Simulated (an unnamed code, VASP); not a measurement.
**One calculation of PbF2, two programs**

```
Pb F
1.0
     0.00000    3.00036    3.00036
     3.00036    0.00000    3.00036
     3.00036    3.00036    0.00000
Pb F
1 2
Direct
  0.00000 0.00000 0.00000
  0.25833 0.25833 0.24167
  0.75000 0.75000 0.75000
```

Alike in both runs: task single point; functional PBE; k mesh 10 × 10 × 10; occupations gaussian, width 0.05 eV; no spin polarisation.

|  | VASP | unnamed code |
| --- | --- | --- |
| version | VASP 6.6.1 | unnamed code |
| potentials or method | VASP PAW PBE potentials, release 64 (Pb_d, F) | scalar-relativistic, plane waves, PAW |
| plane-wave cutoff (eV) | 520 | 420 |
| valence electrons in the cell | 28 | 28 |

|  | VASP | unnamed code | unnamed code less VASP |
| --- | --- | --- | --- |
| gap on the k mesh at the Fermi level (eV) | 4.38 | 4.39 | +0.006 |
| least direct gap on the mesh (eV) | 4.55 | 4.56 | +0.002 |
| pressure (GPa) | -0.2 | 0.0 | +0.21 |
| traceless stress, the component that is largest in VASP (GPa) | -0.32 | -0.31 | +0.006 |
| rms of the force components (eV/Å) | 0.048 | 0.047 | -0.0004 |

Atom by atom the forces differ by 0.001 eV/Å (rms over components). With one functional, cell and mesh, what is left measures potentials, basis and numerics.

Spin-orbit coupling is off throughout.

Time and hardware:

|  | VASP | unnamed code |
| --- | --- | --- |
| wall time | not given | 7.8 s |
| run on | 1 core | 2 threads |
| processor | AMD EPYC 7R13 (Zen 3) | Arm Neoverse V1 |
| launch command | `mpirun -np 1 vasp_std > vasp.out` | `dft run input.yaml --threads 2 --pin off --max-ram 2662MiB --backend cpu --events-out ev --progress --plain --runs-dir out` |

Each run was timed once on a shared host, so it is rough. A time includes anything else that the run computed. The unnamed code was a development build. These times show the scale of the cost.
